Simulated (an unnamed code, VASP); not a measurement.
# C: VASP beside the unnamed code

```
C
1.0
     0.00000    1.76580    1.76580
     1.76580    0.00000    1.76580
     1.76580    1.76580    0.00000
C
2
Direct
  0.00000 0.00000 0.00000
  0.25000 0.25000 0.25000
```

Alike in both runs: functional LDA; k mesh 10 × 10 × 10; occupations gaussian, width 0.1 eV; no spin polarisation.

The unnamed code relaxed the structure, and its values are those at the end. VASP's run is a single point on that final structure, the one shown.

```csv
,VASP,unnamed code
version,VASP 6.6.1,unnamed code
potentials or method,"VASP PAW LDA potentials, release 64 (C_h)","scalar-relativistic, plane waves, PAW"
plane-wave cutoff (eV),1300,420
valence electrons in the cell,8,8
```

|  | VASP | unnamed code | unnamed code less VASP |
| --- | --- | --- | --- |
| gap on the k mesh at the Fermi level (eV) | 4.21 | 4.21 | +0.005 |
| least direct gap on the mesh (eV) | 5.63 | 5.62 | -0.004 |
| pressure (GPa) | 1.0 | -0.1 | -1.03 |

The unnamed code warns that its potentials were made for another functional, while VASP's fit it. LDA's correlation is that of Perdew and Zunger in VASP and of Perdew and Wang (1992) in the unnamed code.

Time and hardware:

|  | VASP | unnamed code |
| --- | --- | --- |
| wall time | not given | 0.45 s |
| run on | 1 core | 4 threads |
| processor | Intel Xeon Platinum 8375C (Ice Lake) | Intel Xeon 6975P-C (Granite Rapids) |
| launch command | `mpirun -np 1 vasp_std > vasp.out` | `dft run input.yaml --threads 4 --pin off --max-ram 10240MiB --backend cpu --events-out ev --progress --plain --runs-dir out` |

Each time is that of a single run on a shared host, so it is rough. The unnamed code's time covers its whole relaxation, of 4 steps. The unnamed code was a development build. These times show the scale of the cost.
